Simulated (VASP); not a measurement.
# Ta4GaSe8 in VASP: further runs

Ta4GaSe8 is run at these levels: PBE; tasks: single point.

Everything below comes from runs of VASP 6.6.1. Logs are shortened: lines on timing, memory, paths and dates and some standing lists are left out, and cuts for length are marked.

## (1) The cell of the first run

The cell holds a disordered packing, 13 atoms: a = 5.451 Å, b = 8.313 Å, c = 7.106 Å, α = 107.20°, β = 80.50°, γ = 89.11°.

## (2) Single point, PBE

INCAR

```
SYSTEM = Ta4GaSe8
PREC = Accurate
ENCUT = 400
EDIFF = 1E-6
ISMEAR = -1
SIGMA = 0.05
LREAL = .False.
LASPH = .True.
NELM = 120
ALGO = Normal
ISIF = 2
LWAVE = .False.
LCHARG = .False.
GGA = PE
NBANDS = 64
GGA_COMPAT = .False.
```

KPOINTS

```
regular mesh
0
Gamma
  3 2 2
  0 0 0
```

POSCAR

```
Ta4GaSe8
1.0
    5.3771750000      0.3097510000      0.8413250000
   -0.0861320000      8.1537690000     -1.6175650000
    0.1255940000     -0.7388350000      7.0667540000
Ga Ta Se
1 4 8
Direct
    0.0848163437      0.0784303946      0.2958106580
    0.5740368329      0.5152082822      0.7375703677
    0.5204176344      0.0361822940      0.9876169237
    0.0071186995      0.7786429600      0.9525182934
    0.2224855089      0.4402857431      0.2760336906
    0.0220038628      0.1558371841      0.9601171025
    0.5124768826      0.0051561425      0.3987469752
    0.2468647272      0.7868890284      0.5405631333
    0.8040199294      0.1412330823      0.6565984360
    0.7463129822      0.8032195690      0.5917830297
    0.7193048333      0.3093040665      0.2993933698
    0.6703688372      0.6287538544      0.2166845155
    0.0570726425      0.4009832955      0.7954353446
```

Potentials or basis: VASP PAW PBE potentials, release 64 (Ga_d, Ta_pv, Se).

Launch:

```
$ cat potpaw_PBE.64/Ga_d/POTCAR potpaw_PBE.64/Ta_pv/POTCAR potpaw_PBE.64/Se/POTCAR > POTCAR
$ mpirun -np 1 vasp_std > vasp.out
```

OUTCAR:

```text
SYSTEM = Ta4GaSe8
   PREC = Accurate
   ENCUT = 400
   EDIFF = 1E-6
   ISMEAR = -1
   LREAL = .False.
   LASPH = .True.
   NELM = 120
   ISIF = 2
   GGA = PE

 ion  position               nearest neighbor table
   1  0.085  0.078  0.296-   9 2.66   7 2.67   6 2.72  11 2.74   3 2.89   4 3.02   5 3.15
   2  0.574  0.515  0.738-  13 2.92  10 2.98  13 2.99  11 3.04   9 3.19   4 3.47   4 3.60
   3  0.520  0.036  0.988-   1 2.89   6 2.92   6 2.94  10 2.96   9 2.96   7 3.00  11 3.02   4 3.31
                             4 3.55   5 3.58
   4  0.007  0.779  0.953-  12 2.96  13 3.00   1 3.02   8 3.02   6 3.12  10 3.18   3 3.31   2 3.47
                             3 3.55   2 3.60
   5  0.222  0.440  0.276-  11 2.95   8 2.96  12 2.96  11 2.96   6 3.09   1 3.15   3 3.58
   6  0.022  0.156  0.960-   9 2.60  13 2.63  11 2.64   1 2.72   3 2.92   3 2.94   5 3.09   4 3.12

   7  0.512  0.005  0.399-   9 2.64   8 2.66   1 2.67   3 3.00
   8  0.247  0.787  0.541-   7 2.66  10 2.69   5 2.96   4 3.02
   9  0.804  0.141  0.657-   6 2.60  13 2.61   7 2.64   1 2.66  10 2.74   3 2.96   2 3.19
  10  0.746  0.803  0.592-   8 2.69  12 2.73   9 2.74   3 2.96   2 2.98   4 3.18
  11  0.719  0.309  0.299-   6 2.64   1 2.74   5 2.95   5 2.96   3 3.02   2 3.04
  12  0.670  0.629  0.217-  10 2.73   5 2.96   4 2.96
  13  0.057  0.401  0.795-   9 2.61   6 2.63   2 2.92   2 2.99   4 3.00

  LATTYP: Found a triclinic cell.
 ALAT       =     8.2118573924
 B/A-ratio  =     0.6638451935
 C/A-ratio  =     1.0123306814
 COS(alpha) =     0.0154815157
 COS(beta)  =     0.2661296095
 COS(gamma) =     0.5210604153

  Lattice vectors:

 A1 = (  -5.2515810000,  -1.0485860000,   6.2254290000)
 A2 = (  -5.3771750000,  -0.3097510000,  -0.8413250000)
 A3 = (   0.0861320000,  -8.1537690000,   1.6175650000)

Analysis of symmetry for initial positions (statically):
=====================================================================
 Subroutine PRICEL returns:
 Original cell was already a primitive cell.

 Routine SETGRP: Setting up the symmetry group for a
 triclinic supercell.

 Subroutine GETGRP returns: Found  1 space group operations
 (whereof  1 operations were pure point group operations)
 out of a pool of  2 trial point group operations.

The static configuration has the point symmetry C_1 .

Analysis of symmetry for dynamics (positions and initial velocities):
=====================================================================
 Subroutine PRICEL returns:
 Original cell was already a primitive cell.

 Routine SETGRP: Setting up the symmetry group for a
 triclinic supercell.

 Subroutine GETGRP returns: Found  1 space group operations
 (whereof  1 operations were pure point group operations)
 out of a pool of  2 trial point group operations.

The dynamic configuration has the point symmetry C_1 .

 Subroutine INISYM returns: Found  1 space group operations
 (whereof  1 operations are pure point group operations),
 and found     1 'primitive' translations

----------------------------------------------------------------------------------------

                                     Primitive cell

  volume of cell :     302.7277

  direct lattice vectors                    reciprocal lattice vectors
     5.377175000  0.309751000  0.841325000     0.186390483  0.001339544 -0.003172577
    -0.086132000  8.153769000 -1.617565000    -0.009284034  0.125173563  0.013252001
     0.125594000 -0.738835000  7.066754000    -0.024315619  0.028492485  0.144918748

  length of vectors
     5.451402060  8.313115190  7.106381858     0.186422294  0.126215014  0.149681377

  position of ions in fractional coordinates (direct lattice)
     0.084816344  0.078430395  0.295810658
     0.574036833  0.515208282  0.737570368
     0.520417634  0.036182294  0.987616924
     0.007118699  0.778642960  0.952518293
     0.222485509  0.440285743  0.276033691
     0.022003863  0.155837184  0.960117102
     0.512476883  0.005156142  0.398746975
     0.246864727  0.786889028  0.540563133
     0.804019929  0.141233082  0.656598436
     0.746312982  0.803219569  0.591783030
     0.719304833  0.309304066  0.299393370
     0.670368837  0.628753854  0.216684515
     0.057072643  0.400983295  0.795435345

  ion indices of the primitive-cell ions
   primitive index   ion index
                 1           1
                 2           2
                 3           3
                 4           4
                 5           5
                 6           6
                 7           7
                 8           8
                 9           9
                10          10
                11          11
                12          12
                13          13

----------------------------------------------------------------------------------------

 KPOINTS: regular mesh

Automatic generation of k-mesh.
 Grid dimensions read from file:
 generate k-points for:    3    2    2

 Generating k-lattice:

  Cartesian coordinates                     Fractional coordinates (reciprocal lattice)
     0.062130161  0.000446515 -0.001057526     0.333333333  0.000000000 -0.000000000
    -0.004642017  0.062586782  0.006626000     0.000000000  0.500000000 -0.000000000
    -0.012157810  0.014246243  0.072459374     0.000000000  0.000000000  0.500000000

  Length of vectors
     0.062140765  0.063107507  0.074840688

  Shift w.r.t. Gamma in fractional coordinates (k-lattice)
     0.000000000  0.000000000  0.000000000

 Subroutine IBZKPT returns following result:
 ===========================================

 Found      8 irreducible k-points:

 Following reciprocal coordinates:
            Coordinates               Weight
  0.000000  0.000000  0.000000      1.000000
  0.333333  0.000000 -0.000000      2.000000
  0.000000  0.500000  0.000000      1.000000
  0.333333  0.500000  0.000000      2.000000
  0.000000 -0.000000  0.500000      1.000000
  0.333333 -0.000000  0.500000      2.000000
  0.000000  0.500000  0.500000      1.000000
  0.333333  0.500000  0.500000      2.000000
   k-points           NKPTS =      8   k-points in BZ     NKDIM =      8   number of bands    NBANDS=     64
   number of dos      NEDOS =    301   number of ions     NIONS =     13
   total plane-waves  NPLWV =  93312
   dimension x,y,z NGX =    36 NGY =   54 NGZ =   48
   dimension x,y,z NGXF=    72 NGYF=  108 NGZF=   96
   ions per type =               1   4   8
   NGX,Y,Z   is equivalent  to a cutoff of  10.98, 10.80, 11.23 a.u.
   NGXF,Y,Z  is equivalent  to a cutoff of  21.96, 21.60, 22.46 a.u.
 SYSTEM =  Ta4GaSe8
   PREC   = accura    normal or accurate (medium, high low for compatibility)
   ISTART =      0    job   : 0-new  1-cont  2-samecut
   ICHARG =      2    charge: 1-file 2-atom 10-const
   ISPIN  =      1    spin polarized calculation?
   LNONCOLLINEAR =      F non collinear calculations
   LSORBIT =      F    spin-orbit coupling
   LASPH  =      T    aspherical Exc in radial PAW
   ENCUT  =  400.0 eV  29.40 Ry    5.42 a.u.   8.89 13.56 11.59*2*pi/ulx,y,z
   NELM   =    120;   NELMIN=  2; NELMDL= -5     # of ELM steps
   EDIFF  = 0.1E-05   stopping-criterion for ELM
   LREAL  =      F    real-space projection
   EDIFFG = 0.1E-04   stopping-criterion for IOM
   NSW    =      0    number of steps for IOM
   IBRION =     -1    ionic relax: 0-MD 1-quasi-New 2-CG
   NFREE  =      0    steps in history (QN), initial steepest desc. (CG)
   ISIF   =      2    stress and relaxation
   ISYM   =      2    0-nonsym 1-usesym 2-fastsym
   POTIM  = 0.5000    time-step for ionic-motion
   TEBEG  =    0.0;   TEEND  =   0.0 temperature during run
   PSTRESS=    0.0 pullay stress
   NELECT =     105.0000    total number of electrons
   NUPDOWN=      -1.0000    fix difference up-down
   EMIN   =  10.00;   EMAX   =-10.00  energy-range for DOS
   EFERMI =   0.00;   METHOD = LEGACY
   ISMEAR =    -1;   SIGMA  =   0.05  broadening in eV -4-tet -1-fermi 0-gaus
   EFERMI_NEDOS =   21; number of points for ismear=-14 and -15
   IALGO  =     38    algorithm
   IMIX   =      4    mixing-type and parameters
     AMIX     =   0.40;   BMIX     =  1.00
     AMIX_MAG =   1.60;   BMIX_MAG =  1.00
  volume/ion in A,a.u.               =      23.29       157.15
  Fermi-wavevector in a.u.,A,eV,Ry     =   1.150237  2.173632 18.001111  1.323044
  Thomas-Fermi vector in A             =   2.286902
   LORBIT       =      0    0 simple, 1 ext, 2 COOP (PROOUT), +10 PAW based schemes
   GGA     = PE    functional components
   LHFCALC =     F    Hartree Fock is set to
   AEXX    =    0.0000 exact exchange contribution
   IVDW    =     0    specifies the selected vdW correction
   LEPSILON=     F    determine dielectric tensor
   LRPA    =     F    only Hartree local field effects (RPA)
 non-spin polarized calculation
  energy-cutoff  :      400.00
  volume of cell :      302.73
 maximum number of plane-waves:      5513
 NGX is ok and might be reduce to    36

 number of electron     105.0000000 magnetization

 Free energy of the ion-electron system (eV)
  ---------------------------------------------------
  ext. energy  EPLUGINS =         0.00000000
  ---------------------------------------------------
  free energy    TOTEN  =       -68.22079886 eV

  energy without entropy =      -68.12044213  energy(sigma->0) =      -68.17062049

 E-fermi :   4.6354     XC(G=0): -10.2719

 val. band max:        4.6142917685   @ k =   0.3333   0.0000  -0.0000
 cond. band min:       4.6607797776   @ k =   0.3333  -0.0000   0.5000
 fundamental gap:      0.0464880091
 Fermi energy:         4.6353586986

 k-point     1 :       0.0000    0.0000    0.0000
  band No.  band energies     occupation
      1     -31.3105      2.00000
      2     -31.2339      2.00000
      3     -31.2066      2.00000
      4     -31.1812      2.00000
      5     -31.1666      2.00000
      6     -31.1001      2.00000
[... 56 lines left out ...]
     63       6.0235      0.00000
     64       6.1882      0.00000

 k-point     2 :       0.3333    0.0000   -0.0000
  band No.  band energies     occupation
      1     -31.3107      2.00000
      2     -31.2344      2.00000
      3     -31.2071      2.00000
      4     -31.1805      2.00000
      5     -31.1674      2.00000
      6     -31.1001      2.00000
[... 56 lines left out ...]
     63       5.9466      0.00000
     64       6.0615      0.00000

 k-point     3 :       0.0000    0.5000    0.0000
  band No.  band energies     occupation
      1     -31.3105      2.00000
      2     -31.2339      2.00000
      3     -31.2066      2.00000
      4     -31.1812      2.00000
      5     -31.1666      2.00000
      6     -31.1001      2.00000
[... 56 lines left out ...]
     63       6.0484      0.00000
     64       6.1430      0.00000

 k-point     4 :       0.3333    0.5000    0.0000
  band No.  band energies     occupation
      1     -31.3107      2.00000
      2     -31.2344      2.00000
      3     -31.2071      2.00000
      4     -31.1805      2.00000
      5     -31.1674      2.00000
      6     -31.1001      2.00000
[... 56 lines left out ...]
     63       6.0658      0.00000
     64       6.1027      0.00000

 k-point     5 :       0.0000   -0.0000    0.5000
  band No.  band energies     occupation
      1     -31.3105      2.00000
      2     -31.2339      2.00000
      3     -31.2066      2.00000
      4     -31.1801      2.00000
      5     -31.1676      2.00000
      6     -31.1001      2.00000
[... 56 lines left out ...]
     63       6.0770      0.00000
     64       6.2354      0.00000

 k-point     6 :       0.3333   -0.0000    0.5000
  band No.  band energies     occupation
      1     -31.3107      2.00000
      2     -31.2344      2.00000
      3     -31.2075      2.00000
      4     -31.1799      2.00000
      5     -31.1678      2.00000
      6     -31.1001      2.00000
[... 56 lines left out ...]
     63       5.9558      0.00000
     64       5.9741      0.00000

 k-point     7 :       0.0000    0.5000    0.5000
  band No.  band energies     occupation
      1     -31.3105      2.00000
      2     -31.2339      2.00000
      3     -31.2066      2.00000
      4     -31.1801      2.00000
      5     -31.1676      2.00000
      6     -31.1002      2.00000
[... 56 lines left out ...]
     63       6.0447      0.00000
     64       6.1263      0.00000

 k-point     8 :       0.3333    0.5000    0.5000
  band No.  band energies     occupation
      1     -31.3107      2.00000
      2     -31.2344      2.00000
      3     -31.2074      2.00000
      4     -31.1799      2.00000
      5     -31.1678      2.00000
      6     -31.1001      2.00000
[... 56 lines left out ...]
     63       5.9603      0.00000
     64       6.0891      0.00000

------------------------ aborting loop because EDIFF is reached ----------------------------------------

  FORCE on cell =-STRESS in cart. coord.  units (eV):
  Direction    XX          YY          ZZ          XY          YZ          ZX
  --------------------------------------------------------------------------------------
  -------------------------------------------------------------------------------------
  Total      -19.6367900    -15.3150027    -10.5812925     -1.4715332     -3.0088105     -0.9889825
  in kB     -103.9271185    -81.0541899    -56.0011713     -7.7880451    -15.9240389     -5.2341603
  external PRESSURE =     -80.3274932 kB  Pullay stress =       0.0000000 kB

 VOLUME and BASIS-vectors are now :
 -----------------------------------------------------------------------------
  energy-cutoff  :      400.00
  volume of cell :      302.73
      direct lattice vectors                 reciprocal lattice vectors
     5.377175000  0.309751000  0.841325000     0.186390483  0.001339544 -0.003172577
    -0.086132000  8.153769000 -1.617565000    -0.009284034  0.125173563  0.013252001
     0.125594000 -0.738835000  7.066754000    -0.024315619  0.028492485  0.144918748

 POSITION                                       TOTAL-FORCE (eV/Angst)
 -----------------------------------------------------------------------------------
      0.48647      0.44722      2.03491         0.792742     -0.496106     -0.165755
      3.13495      3.83376      4.86180         0.189592      0.701098     -0.036960
      2.91930     -0.27346      7.35856         0.614209     -0.295358      0.627460
      0.09084      5.64733      5.47770        -0.465580      0.249217     -1.046582
      1.19309      3.45496      1.42565         0.465990     -0.183090     -0.193907
      0.22548      0.56811      6.55135         2.160252     -2.291084      0.008323
      2.80531     -0.09383      3.24067        -0.438539      0.599694     -2.140576
      1.32755      6.09319      2.75488        -1.649563     -2.163364      1.125243
      4.39366      0.91551      5.08801        -1.964440      0.984285     -0.025218
      4.01820      6.34321      3.51062        -0.145401     -2.002069      3.235553
      3.87879      2.52360      2.22059        -1.718905      1.552787      1.936723
      3.57775      5.17427      1.07820         0.704747     -0.362373     -2.265722
      0.37225      2.69951      5.02055         1.454897      3.706364     -1.058581
 -----------------------------------------------------------------------------------
    total drift:                                0.001706      0.000140      0.000620

  FREE ENERGIE OF THE ION-ELECTRON SYSTEM (eV)
  ---------------------------------------------------
  free  energy   TOTEN  =       -68.2207988627 eV

  energy  without entropy=      -68.1204421260  energy(sigma->0) =      -68.17062049
```

It took 3.1 min on 1 thread of Intel Xeon 8481C, shared host; peak memory 0.35 GiB.

What came out:

```
Free energy            : -68.2208 eV
Pressure               : -8.0 GPa
Largest force          : 4.120 eV/Å
Band gap on the k mesh : zero (an odd number of electrons rules out a gap without spin polarisation)
```

Forces in eV/Å, atoms in the order of the input:
```
Ga   0.793 -0.496 -0.166
Ta   0.190  0.701 -0.037
Ta   0.614 -0.295  0.627
Ta  -0.466  0.249 -1.047
Ta   0.466 -0.183 -0.194
Se   2.160 -2.291  0.008
Se  -0.439  0.600 -2.141
Se  -1.650 -2.163  1.125
Se  -1.964  0.984 -0.025
Se  -0.145 -2.002  3.236
Se  -1.719  1.553  1.937
Se   0.705 -0.362 -2.266
Se   1.455  3.706 -1.059
```

Stress tensor (GPa, compression positive):
```
-10.39  -0.78  -0.52
 -0.78  -8.11  -1.59
 -0.52  -1.59  -5.60
```

Caveat: the k points lie up to 0.47 Å⁻¹ apart, too coarse for converged energies and pressures of a metal; spin-orbit coupling is left out, which moves the levels of the heavy elements; an odd number of electrons without spin polarisation forces a metal; a magnetic or distorted state may lie lower.

(Part 1 of 2 ends here.)

The gap in the log of VASP goes by the Fermi energy; the results here count the filled bands.